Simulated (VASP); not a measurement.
Wanted: the native input for a VASP 6.6.1 run.

- Task: single point
- Functional: LDA
- Potentials or basis: VASP PAW LDA potentials, release 64 (Ga_d, Sb)
- Cutoff: 400 eV
- k mesh: 12 × 12 × 12
- Occupations: gaussian, width 0.1 eV
- Spin: no spin polarisation
- Dipole correction: no
- k mesh for the DOS: 18 × 18 × 18
- Occupations for the DOS: tetrahedron
- Further INCAR settings: ALGO = Normal; EDIFF = 1e-06

Crystal: GaSb.

```
CELL_PARAMETERS angstrom
0.00000 3.02446 3.02446
3.02446 0.00000 3.02446
3.02446 3.02446 0.00000
ATOMIC_POSITIONS crystal
Ga 0.00000 0.00000 0.00000
Sb 0.25000 0.25000 0.25000
```

One way to write it, as run:

POSCAR

```
GaSb
1.0
    0.0000000000      3.0244648513      3.0244648513
    3.0244648513      0.0000000000      3.0244648513
    3.0244648513      3.0244648513      0.0000000000
Ga Sb
1 1
Direct
    0.0000000000      0.0000000000      0.0000000000
    0.2500000000      0.2500000000      0.2500000000
```

INCAR.step1

```
ALGO = Normal ; EDIFF = 1E-6
ENCUT = 400 ; GGA_COMPAT = F
ISIF = 2 ; ISMEAR = 0
LASPH = T ; LCHARG = T
LORBIT = 11 ; LREAL = F
LWAVE = F ; NBANDS = 16
NEDOS = 2001 ; NELM = 120
PREC = Accurate ; SIGMA = 0.1
```

KPOINTS.step1

```
k-points
0
Gamma
  12 12 12
```

INCAR.step2

```
ALGO = Normal ; EDIFF = 1E-6
ENCUT = 400 ; GGA_COMPAT = F
ICHARG = 11 ; ISIF = 2
ISMEAR = -5 ; LASPH = T
LCHARG = F ; LORBIT = 11
LREAL = F ; LWAVE = F
NEDOS = 1001 ; NELM = 120
PREC = Accurate ; SIGMA = 0.1
```

KPOINTS.step2

```
k-points
0
Gamma
  18 18 18
```

Potentials or basis: VASP PAW LDA potentials, release 64 (Ga_d, Sb).

Run with:

```sh
$ cat potpaw_LDA.64/Ga_d/POTCAR potpaw_LDA.64/Sb/POTCAR > POTCAR
$ cp INCAR.step1 INCAR
$ cp KPOINTS.step1 KPOINTS
$ mpirun -np 1 vasp_std > vasp.out
$ cp INCAR.step2 INCAR
$ cp KPOINTS.step2 KPOINTS
$ mpirun -np 1 vasp_std > vasp.out
```

It gave:

```
Valence electrons inside the program's atomic spheres : Ga 11.69; Sb 2.53
```

Run time: 2.1 min on 1 thread of Intel(R) Xeon(R) Processor (Emerald Rapids), with other jobs on the host, peak memory 0.22 GiB.
